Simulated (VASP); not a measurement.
# Ga3Se (P4/mmm) in VASP: a series of runs

Runs on Ga3Se. Level: PBE+D3(BJ). Tasks: single point.

Everything below comes from runs of VASP 6.6.1. Logs are shortened: lines on timing, memory, paths and dates and some standing lists are left out, and cuts for length are marked.

## (1) The cell of the first run

Symmetry: P4/mmm, No. 123, tetragonal system. Conventional cell: a = 4.194 Å, b = 4.194 Å, c = 4.324 Å, α = 90.00°, β = 90.00°, γ = 90.00°. Ga (site symmetry mmm) has 8 Ga at 2.97 to 3.01 Å and 4 Se at 3.01 Å within 3.9 Å. Ga (site symmetry 4/mmm) has 4 Se at 2.97 Å and 8 Ga at 3.01 Å within 3.9 Å. Se (site symmetry 4/mmm) has 12 Ga at 2.97 to 3.01 Å within 3.9 Å.

## (2) Single point, PBE+D3(BJ) (strain -0.030 along x and y, +0.000 along z)

INCAR

```
SYSTEM = Ga3Se
PREC     = Accurate       ! precision mode
ENCUT    = 520            ! plane-wave cutoff, eV
EDIFF    = 1E-6           ! SCF threshold, eV
ISMEAR   = 0              ! smearing method
SIGMA    = 0.15           ! smearing width, eV
LREAL    = .FALSE.        ! projectors in reciprocal space
LASPH    = .TRUE.         ! aspherical terms in the spheres
NELM     = 80             ! most SCF steps
ALGO     = Normal         ! electronic algorithm
ISIF     = 2              ! what is computed and relaxed
LWAVE    = .FALSE.        ! write WAVECAR
LCHARG   = .FALSE.        ! write CHGCAR
GGA      = PE             ! functional
IVDW     = 12             ! dispersion correction
NBANDS   = 30             ! bands
```

KPOINTS

```
Automatic mesh
0
G
  12 12 12
  0 0 0
```

POSCAR

```
Ga3Se
1.0
    4.1939020062      0.0000000000      0.0000000000
    0.0000000000      4.1939020062      0.0000000000
    0.0000000000      0.0000000000      4.3236103157
Ga Se
3 1
Direct
    0.0000000000      0.5000000000      0.5000000000
    0.5000000000      0.0000000000      0.5000000000
    0.5000000000      0.5000000000      0.0000000000
    0.0000000000      0.0000000000      0.0000000000
```

Potentials or basis: VASP PAW PBE potentials, release 64 (Ga_d, Se).

Launch:

```sh
> cat potpaw_PBE.64/Ga_d/POTCAR potpaw_PBE.64/Se/POTCAR > POTCAR
> mpirun -np 1 vasp_std > vasp.out
```

OUTCAR:

```text
SYSTEM = Ga3Se
   PREC = Accurate
   ENCUT = 520
   EDIFF = 1E-6
   ISMEAR = 0
   LREAL = .FALSE.
   LASPH = .TRUE.
   NELM = 80
   ISIF = 2
   GGA = PE
   IVDW = 12
 IVDW          = 12

 ion  position               nearest neighbor table
   1  0.000  0.500  0.500-
   2  0.500  0.000  0.500-
   3  0.500  0.500  0.000-
   4  0.000  0.000  0.000-

  LATTYP: Found a simple tetragonal cell.
 ALAT       =     4.1939020062
 C/A-ratio  =     1.0309278351

  Lattice vectors:

 A1 = (   4.1939020062,   0.0000000000,   0.0000000000)
 A2 = (   0.0000000000,   4.1939020062,   0.0000000000)
 A3 = (   0.0000000000,   0.0000000000,   4.3236103157)

Analysis of symmetry for initial positions (statically):
=====================================================================
 Subroutine PRICEL returns:
 Original cell was already a primitive cell.

 Routine SETGRP: Setting up the symmetry group for a
 simple tetragonal supercell.

 Subroutine GETGRP returns: Found 16 space group operations
 (whereof 16 operations were pure point group operations)
 out of a pool of 16 trial point group operations.

The static configuration has the point symmetry D_4h.

Analysis of symmetry for dynamics (positions and initial velocities):
=====================================================================
 Subroutine PRICEL returns:
 Original cell was already a primitive cell.

 Routine SETGRP: Setting up the symmetry group for a
 simple tetragonal supercell.

 Subroutine GETGRP returns: Found 16 space group operations
 (whereof 16 operations were pure point group operations)
 out of a pool of 16 trial point group operations.

The dynamic configuration has the point symmetry D_4h.

 Subroutine INISYM returns: Found 16 space group operations
 (whereof 16 operations are pure point group operations),
 and found     1 'primitive' translations

----------------------------------------------------------------------------------------

                                     Primitive cell

  volume of cell :      76.0472

  direct lattice vectors                    reciprocal lattice vectors
     4.193902006  0.000000000  0.000000000     0.238441432  0.000000000  0.000000000
     0.000000000  4.193902006  0.000000000     0.000000000  0.238441432  0.000000000
     0.000000000  0.000000000  4.323610316     0.000000000  0.000000000  0.231288189

  length of vectors
     4.193902006  4.193902006  4.323610316     0.238441432  0.238441432  0.231288189

  position of ions in fractional coordinates (direct lattice)
     0.000000000  0.500000000  0.500000000
     0.500000000  0.000000000  0.500000000
     0.500000000  0.500000000  0.000000000
     0.000000000  0.000000000  0.000000000

  ion indices of the primitive-cell ions
   primitive index   ion index
                 1           1
                 2           2
                 3           3
                 4           4

----------------------------------------------------------------------------------------

 KPOINTS: Automatic mesh

Automatic generation of k-mesh.
 Grid dimensions read from file:
 generate k-points for:   12   12   12

 Generating k-lattice:

  Cartesian coordinates                     Fractional coordinates (reciprocal lattice)
     0.019870119  0.000000000  0.000000000     0.083333333  0.000000000  0.000000000
     0.000000000  0.019870119  0.000000000     0.000000000  0.083333333  0.000000000
     0.000000000  0.000000000  0.019274016     0.000000000  0.000000000  0.083333333

  Length of vectors
     0.019870119  0.019870119  0.019274016

  Shift w.r.t. Gamma in fractional coordinates (k-lattice)
     0.000000000  0.000000000  0.000000000

 Subroutine IBZKPT returns following result:
 ===========================================

 Found    196 irreducible k-points:

 Following reciprocal coordinates:
            Coordinates               Weight
  0.000000  0.000000  0.000000      1.000000
  0.083333  0.000000  0.000000      4.000000
  0.166667  0.000000  0.000000      4.000000
  0.250000  0.000000  0.000000      4.000000
  0.333333  0.000000  0.000000      4.000000
  0.416667  0.000000  0.000000      4.000000
[... 16 lines left out ...]
  0.333333  0.333333  0.000000      4.000000
  0.416667  0.333333  0.000000      8.000000
 [... further k-points ...]
   k-points           NKPTS =    196   k-points in BZ     NKDIM =    196   number of bands    NBANDS=     30
   number of dos      NEDOS =    301   number of ions     NIONS =      4
   total plane-waves  NPLWV =  32768
   dimension x,y,z NGX =    32 NGY =   32 NGZ =   32
   dimension x,y,z NGXF=    64 NGYF=   64 NGZF=   64
   ions per type =               3   1
   NGX,Y,Z   is equivalent  to a cutoff of  12.68, 12.68, 12.30 a.u.
   NGXF,Y,Z  is equivalent  to a cutoff of  25.37, 25.37, 24.61 a.u.
 SYSTEM =  Ga3Se
   PREC   = accura    normal or accurate (medium, high low for compatibility)
   ISTART =      0    job   : 0-new  1-cont  2-samecut
   ICHARG =      2    charge: 1-file 2-atom 10-const
   ISPIN  =      1    spin polarized calculation?
   LNONCOLLINEAR =      F non collinear calculations
   LSORBIT =      F    spin-orbit coupling
   LASPH  =      T    aspherical Exc in radial PAW
   ENCUT  =  520.0 eV  38.22 Ry    6.18 a.u.   7.80  7.80  8.04*2*pi/ulx,y,z
   NELM   =     80;   NELMIN=  2; NELMDL= -5     # of ELM steps
   EDIFF  = 0.1E-05   stopping-criterion for ELM
   LREAL  =      F    real-space projection
   EDIFFG = 0.1E-04   stopping-criterion for IOM
   NSW    =      0    number of steps for IOM
   IBRION =     -1    ionic relax: 0-MD 1-quasi-New 2-CG
   NFREE  =      0    steps in history (QN), initial steepest desc. (CG)
   ISIF   =      2    stress and relaxation
   ISYM   =      2    0-nonsym 1-usesym 2-fastsym
   POTIM  = 0.5000    time-step for ionic-motion
   TEBEG  =    0.0;   TEEND  =   0.0 temperature during run
   PSTRESS=    0.0 pullay stress
   NELECT =      45.0000    total number of electrons
   NUPDOWN=      -1.0000    fix difference up-down
   EMIN   =  10.00;   EMAX   =-10.00  energy-range for DOS
   EFERMI =   0.00;   METHOD = LEGACY
   ISMEAR =     0;   SIGMA  =   0.15  broadening in eV -4-tet -1-fermi 0-gaus
   EFERMI_NEDOS =   21; number of points for ismear=-14 and -15
   IALGO  =     38    algorithm
   IMIX   =      4    mixing-type and parameters
     AMIX     =   0.40;   BMIX     =  1.00
     AMIX_MAG =   1.60;   BMIX_MAG =  1.00
  volume/ion in A,a.u.               =      19.01       128.30
  Fermi-wavevector in a.u.,A,eV,Ry     =   1.374415  2.597268 25.701641  1.889017
  Thomas-Fermi vector in A             =   2.499844
   LORBIT       =      0    0 simple, 1 ext, 2 COOP (PROOUT), +10 PAW based schemes
   GGA     = PE    functional components
   LHFCALC =     F    Hartree Fock is set to
   AEXX    =    0.0000 exact exchange contribution
   IVDW    =    12    specifies the selected vdW correction
   LEPSILON=     F    determine dielectric tensor
   LRPA    =     F    only Hartree local field effects (RPA)
 non-spin polarized calculation
 Gauss-broadening in eV      SIGMA  =   0.15
  energy-cutoff  :      520.00
  volume of cell :       76.05
 maximum number of plane-waves:      2080
 NGX is ok and might be reduce to    32

 number of electron      44.9999985 magnetization

 Free energy of the ion-electron system (eV)
  ---------------------------------------------------
  ext. energy  EPLUGINS =         0.00000000
  ---------------------------------------------------
  free energy    TOTEN  =       -12.25827831 eV

  energy without entropy =      -12.24166180  energy(sigma->0) =      -12.24997006

 E-fermi :   5.9277     XC(G=0): -10.9261

 val. band max:        5.9264496572   @ k =   0.3333   0.0000   0.0000
 cond. band min:       5.9279666565   @ k =   0.4167   0.2500   0.2500
 fundamental gap:      0.0015169993
 Fermi energy:         5.9277447630

 k-point     1 :       0.0000    0.0000    0.0000
  band No.  band energies     occupation
      1      -9.2906      2.00000
      2      -9.2060      2.00000
      3      -9.1897      2.00000
      4      -9.1897      2.00000
      5      -9.1370      2.00000
      6      -9.1177      2.00000
[... 22 lines left out ...]
     29      12.2940      0.00000
     30      13.1261      0.00000

 k-point     2 :       0.0833    0.0000    0.0000
  band No.  band energies     occupation
      1      -9.2810      2.00000
      2      -9.2009      2.00000
      3      -9.1882      2.00000
      4      -9.1852      2.00000
      5      -9.1338      2.00000
      6      -9.1162      2.00000
[... 22 lines left out ...]
     29      12.5539      0.00000
     30      13.1747      0.00000

 k-point     3 :       0.1667    0.0000    0.0000
  band No.  band energies     occupation
      1      -9.2542      2.00000
      2      -9.1859      2.00000
      3      -9.1842      2.00000
      4      -9.1721      2.00000
      5      -9.1258      2.00000
      6      -9.1107      2.00000
[... 22 lines left out ...]
     29      13.0554      0.00000
     30      13.3196      0.00000

 k-point     4 :       0.2500    0.0000    0.0000
  band No.  band energies     occupation
      1      -9.2155      2.00000
      2      -9.1784      2.00000
      3      -9.1618      2.00000
      4      -9.1513      2.00000
      5      -9.1179      2.00000
      6      -9.0983      2.00000
[... 22 lines left out ...]
     29      13.5375      0.00000
     30      13.5559      0.00000

 k-point     5 :       0.3333    0.0000    0.0000
  band No.  band energies     occupation
      1      -9.1721      2.00000
      2      -9.1714      2.00000
      3      -9.1306      2.00000
      4      -9.1247      2.00000
      5      -9.1112      2.00000
      6      -9.0802      2.00000
[... 22 lines left out ...]
     29      13.3610      0.00000
     30      13.4049      0.00000
[... 526 lines left out ...]
     29      10.5013      0.00000
     30      11.9470      0.00000

 k-point    22 :       0.5000    0.2500    0.0000
  band No.  band energies     occupation
      1      -9.1334      2.00000
      2      -9.1325      2.00000
      3      -9.1188      2.00000
      4      -9.1005      2.00000
      5      -9.0843      2.00000
      6      -9.0522      2.00000
[... 22 lines left out ...]
     29      10.2276      0.00000
     30      13.2600      0.00000

 k-point    23 :       0.3333    0.3333    0.0000
  band No.  band energies     occupation
      1      -9.1612      2.00000
      2      -9.1351      2.00000
      3      -9.1074      2.00000
      4      -9.0961      2.00000
      5      -9.0836      2.00000
      6      -9.0806      2.00000
[... 22 lines left out ...]
     29      11.0237      0.00000
     30      11.6159      0.00000

 k-point    24 :       0.4167    0.3333    0.0000
  band No.  band energies     occupation
      1      -9.1521      2.00000
      2      -9.1230      2.00000
      3      -9.1147      2.00000
      4      -9.1025      2.00000
      5      -9.0971      2.00000
      6      -9.0521      2.00000
[... 22 lines left out ...]
     29      11.2396      0.00000
     30      12.6151      0.00000

 [... further k-points ...]

------------------------ aborting loop because EDIFF is reached ----------------------------------------

 Edisp (eV)   -1.34632

 E8    (eV) :    -0.6057

  FORCE on cell =-STRESS in cart. coord.  units (eV):
  Direction    XX          YY          ZZ          XY          YZ          ZX
  --------------------------------------------------------------------------------------
  -------------------------------------------------------------------------------------
  Total       1.63186     1.63186     1.53307     0.00000     0.00000     0.00000
  in kB      34.38041    34.38041    32.29907     0.00000     0.00000     0.00000
  external pressure =       33.69 kB  Pullay stress =        0.00 kB

 VOLUME and BASIS-vectors are now :
 -----------------------------------------------------------------------------
  energy-cutoff  :      520.00
  volume of cell :       76.05
      direct lattice vectors                 reciprocal lattice vectors
     4.193902006  0.000000000  0.000000000     0.238441432  0.000000000  0.000000000
     0.000000000  4.193902006  0.000000000     0.000000000  0.238441432  0.000000000
     0.000000000  0.000000000  4.323610316     0.000000000  0.000000000  0.231288189

 POSITION                                       TOTAL-FORCE (eV/Angst)
 -----------------------------------------------------------------------------------
      0.00000      2.09695      2.16181         0.000000      0.000000      0.000000
      2.09695      0.00000      2.16181         0.000000      0.000000      0.000000
      2.09695      2.09695      0.00000         0.000000      0.000000      0.000000
      0.00000      0.00000      0.00000         0.000000      0.000000      0.000000
 -----------------------------------------------------------------------------------
    total drift:                                0.000000     -0.000000     -0.000000

  FREE ENERGIE OF THE ION-ELECTRON SYSTEM (eV)
  ---------------------------------------------------
  free  energy   TOTEN  =       -13.6045938807 eV

  energy  without entropy=      -13.5879773738  energy(sigma->0) =      -13.59628563
```

Wall time 96 s (1 thread of Intel Xeon 6975P-C (Granite Rapids), shared host); peak memory 0.46 GiB.

Results:

| Quantity | Value |
| --- | --- |
| Free energy | -13.6046 eV |
| Pressure | 3.4 GPa |
| Band gap on the k mesh | zero (an odd number of electrons rules out a gap without spin polarisation) |
| Dispersion energy per atom | -0.337 eV |

Stress tensor (GPa, compression positive):
```
3.44 0.00 0.00
0.00 3.44 0.00
0.00 0.00 3.23
```

Levels at points of the mesh, in eV from the Fermi level:
```csv
k point,band 19,band 20,band 21,band 22,band 23,band 24,band 25,band 26
"(0.00, 0.00, 0.00)",-4.29,-4.29,-2.87,-2.47,1.71,1.77,1.77,4.69
"(0.50, 0.00, 0.00)",-3.40,-3.16,-1.89,-1.11,-0.73,-0.36,0.83,4.47
"(0.50, 0.50, 0.00)",-6.86,-2.60,-1.16,-0.71,-0.71,1.36,1.39,1.39
"(0.00, 0.00, 0.50)",-3.28,-3.28,-1.57,-1.12,-0.50,-0.50,1.02,4.43
"(0.50, 0.00, 0.50)",-6.98,-2.49,-0.84,-0.40,-0.31,1.61,1.64,1.87
"(0.50, 0.50, 0.50)",-5.67,-5.25,-5.24,-5.24,-4.08,4.24,4.73,4.73
```

Caveat: the cell differs from its parent crystal (strain -0.030 along x and y, +0.000 along z); the cell stands under pressure.

## (3) Single point, PBE+D3(BJ) (strain -0.015 along x and y, -0.030 along z)

Edit INCAR of step 2 so:

```diff
@@ -3,3 +3,3 @@
 ENCUT    = 520            ! plane-wave cutoff, eV
-EDIFF    = 1E-6           ! SCF threshold, eV
+EDIFF    = 1E-7           ! SCF threshold, eV
 ISMEAR   = 0              ! smearing method
```

KPOINTS

```
regular mesh
0
G
  12 12 12
  0 0 0
```

POSCAR

```
Ga3Se
1.0
    4.2587561610      0.0000000000      0.0000000000
    0.0000000000      4.2587561610      0.0000000000
    0.0000000000      0.0000000000      4.1939020062
Ga Se
3 1
Direct
    0.0000000000      0.5000000000      0.5000000000
    0.5000000000      0.0000000000      0.5000000000
    0.5000000000      0.5000000000      0.0000000000
    0.0000000000      0.0000000000      0.0000000000
```

Potentials or basis: VASP PAW PBE potentials, release 64 (Ga_d, Se).

Launch:

```sh
> cat potpaw_PBE.64/Ga_d/POTCAR potpaw_PBE.64/Se/POTCAR > POTCAR
> mpirun -np 1 vasp_std > vasp.out
```

Wall time 1.7 min (1 thread of Intel Xeon 6975P-C (Granite Rapids), shared host); peak memory 0.46 GiB.

The run converged. Its results:

```
Free energy                : -13.6056 eV
Pressure                   : 3.3 GPa
Band gap on the k mesh     : zero (an odd number of electrons rules out a gap without spin polarisation)
Dispersion energy per atom : -0.336 eV
```

Levels at points of the mesh, in eV from the Fermi level:
| k point | band 20 | band 21 | band 22 | band 23 | band 24 | band 25 |
| --- | --- | --- | --- | --- | --- | --- |
| (0.00, 0.00, 0.00) | -4.29 | -2.78 | -2.57 | 1.74 | 1.74 | 1.79 |
| (0.50, 0.00, 0.00) | -3.22 | -1.71 | -1.14 | -0.62 | -0.43 | 0.92 |
| (0.50, 0.50, 0.00) | -2.48 | -0.83 | -0.36 | -0.36 | 1.63 | 1.63 |
| (0.00, 0.00, 0.50) | -3.28 | -1.77 | -1.24 | -0.55 | -0.55 | 0.82 |
| (0.50, 0.00, 0.50) | -2.55 | -1.00 | -0.55 | -0.52 | 1.50 | 1.51 |
| (0.50, 0.50, 0.50) | -5.24 | -5.24 | -5.24 | -4.08 | 4.49 | 4.49 |

Caveat: the cell differs from its parent crystal (strain -0.015 along x and y, -0.030 along z); the cell stands under pressure.
